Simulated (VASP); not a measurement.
A run of VASP 6.6.1 is set up as follows.

INCAR

```
PREC = Accurate
ENCUT = 500
EDIFF = 1E-6
ISMEAR = 0
SIGMA = 0.01
LREAL = F
LASPH = T
NELM = 120
ALGO = Normal
ISIF = 2
LWAVE = F
LCHARG = T
GGA = PE
LELF = T
LVHAR = T
NBANDS = 26
GGA_COMPAT = F
```

The input KPOINTS:

```
Automatic mesh
0
Gamma
  6 6 4
```

File POSCAR:

```
CdS
1.0
    4.4085295975      0.0000000000      0.0000000000
   -2.2042647988      3.8178986248      0.0000000000
    0.0000000000      0.0000000000      5.7481181164
Cd S
2 2
Direct
    0.3333333333      0.6666666667      0.2500000000
    0.6666666667      0.3333333333      0.7500000000
    0.6666666667      0.3333333333      0.2500000000
    0.3333333333      0.6666666667      0.7500000000
```

Potentials or basis: VASP PAW PBE potentials, release 64 (Cd, S).

Run with:

```bash
$ cat potpaw_PBE.64/Cd/POTCAR potpaw_PBE.64/S/POTCAR > POTCAR
$ mpirun -np 1 vasp_std > vasp.out
```

Predict the pressure.

1.8 GPa.

Predict the band gap on the k mesh.

0.99 eV (least direct gap 1.26 eV).

Stress tensor (GPa, compression positive):
```
1.82 0.00 0.00
0.00 1.82 0.00
0.00 0.00 1.70
```

A k mesh can miss the band edges.

Time and hardware: the PBE single point behind this (4 atoms in its input) took 41 s of wall time on one MPI rank of AMD EPYC 7R43 (Zen 3). The host was shared with other jobs, which can slow a run.
